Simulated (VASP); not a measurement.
A run of VASP 6.6.1 is set up as follows.

The input INCAR:

```
SYSTEM = CuI
  ALGO = Normal
  EDIFF = 1E-6
  EDIFFG = -0.005
  ENCUT = 600
  GGA = PE
  IBRION = 2
  ISIF = 3
  ISMEAR = 0
  IVDW = 12
  LASPH = .TRUE.
  LCHARG = .FALSE.
  LREAL = .FALSE.
  LWAVE = .FALSE.
  NELM = 80
  NSW = 100
  PREC = Accurate
  SIGMA = 0.02
```

Contents of KPOINTS:

```
k-points
0
G
  8 8 6
  0 0 0
```

The input POSCAR:

```
CuI
1.0
    4.0184825782      0.0000000000      0.0000000000
    0.0000000000      4.0184825782      0.0000000000
    0.0000000000      0.0000000000      6.2311970749
Cu I
2 2
Direct
    0.5000000000      0.5000000000      0.0000000000
    0.0000000000      0.0000000000      0.0000000000
    0.5000000000      0.0000000000      0.2761270394
    0.0000000000      0.5000000000      0.7238729606
```

Potentials or basis: VASP PAW PBE potentials, release 64 (Cu, I).

Run with:

```bash
$ cat potpaw_PBE.64/Cu/POTCAR potpaw_PBE.64/I/POTCAR > POTCAR
$ mpirun -np 1 vasp_std > vasp.out
```

Problem. Estimate the relaxed volume.

Solution. 25.19 Å³/atom.

Problem. Estimate the relaxed cell.

Solution. a = 4.020 Å, b = 4.020 Å, c = 6.233 Å, α = 90.00°, β = 90.00°, γ = 90.00°.

Problem. Predict the band gap on the k mesh.

Solution. 1.54 eV.

Final structure:
```yaml
crystal:
  lattice:
    - [4.02027, 0.00000, 0.00000]
    - [0.00000, 4.02027, 0.00000]
    - [0.00000, 0.00000, 6.23342]
  atoms:
    - { symbol: Cu, position: [0.50000, 0.50000, 0.00000] }
    - { symbol: Cu, position: [0.00000, 0.00000, 0.00000] }
    - { symbol: I, position: [0.50000, 0.00000, 0.27614] }
    - { symbol: I, position: [0.00000, 0.50000, 0.72386] }
```

Caveat: spin-orbit coupling is left out, which moves the levels of the heavy elements. A k mesh can miss the band edges.

Time and hardware: the PBE+D3(BJ) cell relaxation behind this (4 atoms in its input) took 1.9 min (wall time) on one MPI rank of Intel Xeon 6975P-C (Granite Rapids). The host was shared, so the time is rough.
